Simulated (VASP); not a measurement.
# CoO (Fm-3m) in VASP: phonons with PBE+U

Aim: the phonons of CoO with PBE+U.

All numbers are computed with VASP 6.6.1; they aren't measurements. Logs are shortened: lines on timing, memory, paths and dates and some standing lists are left out, and cuts for length are marked.

## 1. The cell of the first run

Symmetry: Fm-3m, No. 225, cubic system. The conventional cell has a = 4.260 Å, b = 4.260 Å, c = 4.260 Å, α = 90.00°, β = 90.00°, γ = 90.00°. Within 2.8 Å of Co (site symmetry m-3m) lie 6 O at 2.13 Å. O (site symmetry m-3m) has 6 Co at 2.13 Å within 2.8 Å.

## 2. Phonons, PBE+U, collinear spin, antiferromagnetic start

INCAR reads:

```
  PREC = Accurate
  ENCUT = 600
  EDIFF = 1E-8
  ISMEAR = -1
  SIGMA = 0.05
  LREAL = False
  LASPH = True
  NELM = 200
  ALGO = Normal
  ISIF = 2
  LWAVE = False
  LCHARG = False
  ISPIN = 2
  MAGMOM = 2.7 -2.7 0 0
  LORBIT = 11
  LMAXMIX = 4
  LDAU = True
  LDAUTYPE = 2
  LDAUL = 2 -1
  LDAUU = 4 0
  LDAUJ = 0 0
  LDAUPRINT = 1
  GGA = PE
  IBRION = 6
  NFREE = 2
  POTIM = 0.015
  NSW = 1
  GGA_COMPAT = False
```

KPOINTS reads:

```
Automatic mesh
0
Gamma
  2 2 2
```

POSCAR reads:

```
CoO
1.0
    4.2600000000      2.1300000000      2.1300000000
    2.1300000000      4.2600000000      2.1300000000
    2.1300000000      2.1300000000      4.2600000000
Co O
2 2
Direct
    0.0000000000      0.0000000000      0.0000000000
    0.5000000000      0.5000000000      0.5000000000
    0.2500000000      0.2500000000      0.2500000000
    0.7500000000      0.7500000000      0.7500000000
```

Potentials or basis: VASP PAW PBE potentials, release 64 (Co, O).

Launch:

```
$ cat potpaw_PBE.64/Co/POTCAR potpaw_PBE.64/O/POTCAR > POTCAR
$ mpirun -np 1 vasp_std > vasp.out
```

OUTCAR:

```text
PREC = Accurate
   ENCUT = 600
   EDIFF = 1E-8
   ISMEAR = -1
   LREAL = False
   LASPH = True
   NELM = 200
   ISIF = 2
   ISPIN = 2
   LORBIT = 11
   GGA = PE
   IBRION = 6
   NFREE = 2
   POTIM = 0.015
   NSW = 1

 ion  position               nearest neighbor table
   1  0.000  0.000  0.000-   4 2.13   4 2.13   4 2.13   3 2.13   3 2.13   3 2.13   2 3.01   2 3.01
                             2 3.01   2 3.01   2 3.01   2 3.01
   2  0.500  0.500  0.500-   3 2.13   3 2.13   3 2.13   4 2.13   4 2.13   4 2.13   1 3.01   1 3.01
                             1 3.01   1 3.01   1 3.01   1 3.01
   3  0.250  0.250  0.250-   1 2.13   1 2.13   1 2.13   2 2.13   2 2.13   2 2.13
   4  0.750  0.750  0.750-   2 2.13   2 2.13   2 2.13   1 2.13   1 2.13   1 2.13

  LATTYP: Found a trigonal (rhomboedric) cell.
 ALAT       =     5.2174131521
 COS(alpha) =     0.8333333333

  Lattice vectors:

 A1 = (   4.2600000000,   2.1300000000,   2.1300000000)
 A2 = (   2.1300000000,   4.2600000000,   2.1300000000)
 A3 = (   2.1300000000,   2.1300000000,   4.2600000000)

Analysis of symmetry for initial positions (statically):
=====================================================================
 Subroutine PRICEL returns following result:

  LATTYP: Found a face centered cubic cell.
 ALAT       =     4.2600000000
[... 12 lines left out ...]
 Subroutine GETGRP returns: Found 12 space group operations
 (whereof 12 operations were pure point group operations)
 out of a pool of 12 trial point group operations.

The static configuration has the point symmetry D_3d.

Analysis of symmetry for dynamics (positions and initial velocities):
=====================================================================
 Subroutine PRICEL returns following result:

  LATTYP: Found a face centered cubic cell.
 ALAT       =     4.2600000000
[... 12 lines left out ...]
 Subroutine GETGRP returns: Found 12 space group operations
 (whereof 12 operations were pure point group operations)
 out of a pool of 12 trial point group operations.

The dynamic configuration has the point symmetry D_3d.

Analysis of structural, dynamic, and magnetic symmetry:
=====================================================================
 Subroutine PRICEL returns following result:

  LATTYP: Found a face centered cubic cell.
 ALAT       =     4.2600000000
[... 378 lines left out ...]
  ext. energy  EPLUGINS =         0.00000000
  ---------------------------------------------------
  free energy    TOTEN  =       -21.78425145 eV

  energy without entropy =      -21.73162605  energy(sigma->0) =      -21.75793875

 E-fermi :   7.5959     XC(G=0): -12.3493

 val. band max:        7.5765053410   @ k =   0.0000   0.5000   0.0000
 cond. band min:       7.8814010726   @ k =   0.5000   0.0000   0.0000
 fundamental gap:      0.3048957316
 Fermi energy:         7.5958663865

 spin component 1

 k-point     1 :       0.0000    0.0000    0.0000
  band No.  band energies     occupation
      1     -11.8019      1.00000
      2     -10.5087      1.00000
      3      -0.1177      1.00000
      4       1.3374      1.00000
      5       1.3435      1.00000
      6       3.1374      1.00000
[... 108 lines left out ...]
      5       1.5772      1.00000
      6       1.6040      1.00000
[... 11 lines left out ...]
     18      10.9695      0.00000
     19      13.1602      0.00000
 Fermi energy:         7.5958663865

 spin component 2

 k-point     1 :       0.0000    0.0000    0.0000
  band No.  band energies     occupation
      1     -11.8097      1.00000
      2     -10.5170      1.00000
      3      -0.1273      1.00000
      4       1.2691      1.00000
      5       1.2754      1.00000
      6       3.0694      1.00000
[... 152 lines left out ...]
  FREE ENERGIE OF THE ION-ELECTRON SYSTEM (eV)
  ---------------------------------------------------
  free  energy   TOTEN  =       -21.7842514509 eV

  energy  without entropy=      -21.7316260495  energy(sigma->0) =      -21.75793875

 INTERNAL STRAIN TENSORS FROM DISPLACED ATOMS
 ============================================

 INTERNAL STRAIN TENSOR FOR ION    1 for displacements in x,y,z  (eV/Angst):
          X           Y           Z          XY          YZ          ZX
  --------------------------------------------------------------------------------
  x     0.00000     0.00000     0.00000     0.00000     0.00000     0.00000
  y     0.00000     0.00000     0.00000     0.00000     0.00000     0.00000
  z     0.00000     0.00000     0.00000     0.00000     0.00000     0.00000

 INTERNAL STRAIN TENSOR FOR ION    4 for displacements in x,y,z  (eV/Angst):
          X           Y           Z          XY          YZ          ZX
  --------------------------------------------------------------------------------
  x     0.00000     0.00000     0.00000     0.00000     0.00000     0.00000
  y     0.00000     0.00000     0.00000     0.00000     0.00000     0.00000
  z     0.00000     0.00000     0.00000     0.00000     0.00000     0.00000

 Eigenvectors and eigenvalues of the dynamical matrix
 ----------------------------------------------------

   1 f  =   11.301922 THz    71.012069 2PiTHz  376.991533 cm-1    46.740972 meV
             X         Y         Z           dx          dy          dz
      0.000000  0.000000  0.000000     0.074966    0.184239   -0.259204
      4.260000  4.260000  4.260000     0.074966    0.184239   -0.259204
      2.130000  2.130000  2.130000    -0.143883   -0.353614    0.497498
      6.390000  6.390000  6.390000    -0.143883   -0.353614    0.497498
[... 71 lines left out ...]
  12 f/i=    0.005348 THz     0.033603 2PiTHz    0.178392 cm-1     0.022118 meV
             X         Y         Z           dx          dy          dz
      0.000000  0.000000  0.000000    -0.362139   -0.362139   -0.362139
      4.260000  4.260000  4.260000    -0.362139   -0.362139   -0.362139
      2.130000  2.130000  2.130000    -0.188474   -0.188474   -0.188474
      6.390000  6.390000  6.390000    -0.188474   -0.188474   -0.188474

 ELASTIC MODULI CONTR FROM IONIC RELAXATION (kBar)
 Direction    XX          YY          ZZ          XY          YZ          ZX
 --------------------------------------------------------------------------------
 XX           0.0000      0.0000      0.0000      0.0000      0.0000      0.0000
 YY           0.0000      0.0000      0.0000      0.0000      0.0000      0.0000
 ZZ           0.0000      0.0000      0.0000      0.0000      0.0000      0.0000
 XY           0.0000      0.0000      0.0000      0.0000      0.0000      0.0000
 YZ           0.0000      0.0000      0.0000      0.0000      0.0000      0.0000
 ZX           0.0000      0.0000      0.0000      0.0000      0.0000      0.0000
 --------------------------------------------------------------------------------

 total charge

# of ion       s       p       d       tot
------------------------------------------
    1        0.274   0.359   7.179   7.813
    2        0.274   0.359   7.179   7.813
    3        1.536   3.477   0.000   5.013
    4        1.536   3.477   0.000   5.013
--------------------------------------------------
tot          3.621   7.672  14.359  25.651

 magnetization (x)

# of ion       s       p       d       tot
------------------------------------------
    1        0.013  -0.001   2.649   2.661
    2       -0.013   0.001  -2.649  -2.661
    3        0.000   0.000   0.000   0.000
    4        0.000   0.000   0.000   0.000
--------------------------------------------------
tot         -0.000   0.000   0.000  -0.000
```

OSZICAR:

```text
N       E                     dE             d eps       ncg     rms          rms(c)
DAV:   1     0.270182452687E+03    0.27018E+03   -0.15736E+04   304   0.213E+03
[... 113 lines left out ...]
DAV:  20    -0.217842503395E+02   -0.17667E-05   -0.13786E-05   784   0.436E-02    0.116E-02
DAV:  21    -0.217842509160E+02   -0.57649E-06   -0.20745E-06   684   0.166E-02    0.826E-03
DAV:  22    -0.217842512198E+02   -0.30380E-06   -0.56860E-06   778   0.224E-02    0.780E-03
DAV:  23    -0.217842513753E+02   -0.15551E-06   -0.87401E-07   702   0.116E-02    0.338E-03
DAV:  24    -0.217842514272E+02   -0.51884E-07   -0.52057E-07   711   0.825E-03    0.242E-03
DAV:  25    -0.217842514476E+02   -0.20385E-07   -0.12560E-07   626   0.635E-03    0.547E-04
DAV:  26    -0.217842514509E+02   -0.33706E-08   -0.18432E-08   352   0.203E-03
   5 F= -.21784251E+02 E0= -.21757939E+02  d E =-.526254E-01  mag=    -0.0258
```

Run time: 7.7 min. Hardware: 1 thread of Intel Xeon 8481C, shared host; peak memory 0.32 GiB.

Results:

```yaml
Net_moment: -0.03 μB per cell
Site_moments: Co +2.66, -2.66; O +0.00 μB
Valence_electrons_inside_the_program's_atomic_spheres: Co 7.81; O 5.01
Highest_phonon_frequency_at_Γ_LO-TO_splitting_left_out: 377 cm⁻¹
```

Phonon frequencies in cm⁻¹ (negative: imaginary):
```tsv
q point	frequencies
(0.000, 0.000, 0.000)	0 0 0 187 187 256 259 259 300 374 377 377
```

Eigenvalues of the final occupation matrices:
```
    site  spin  trace               eigenvalues
site 1 d     1   4.93  0.97 0.97 0.97 1.01 1.01
site 1 d     2   2.28  0.16 0.16 0.51 0.51 0.94
site 2 d     1   2.27  0.17 0.17 0.50 0.50 0.94
site 2 d     2   4.93  0.97 0.97 0.97 1.01 1.01
```

Caveat: the k points lie up to 1.22 Å⁻¹ apart, too coarse for converged energies, forces and pressures; the cell stands under pressure or tension, which shifts response properties. The state reached can hang on the start; a lower one may exist.
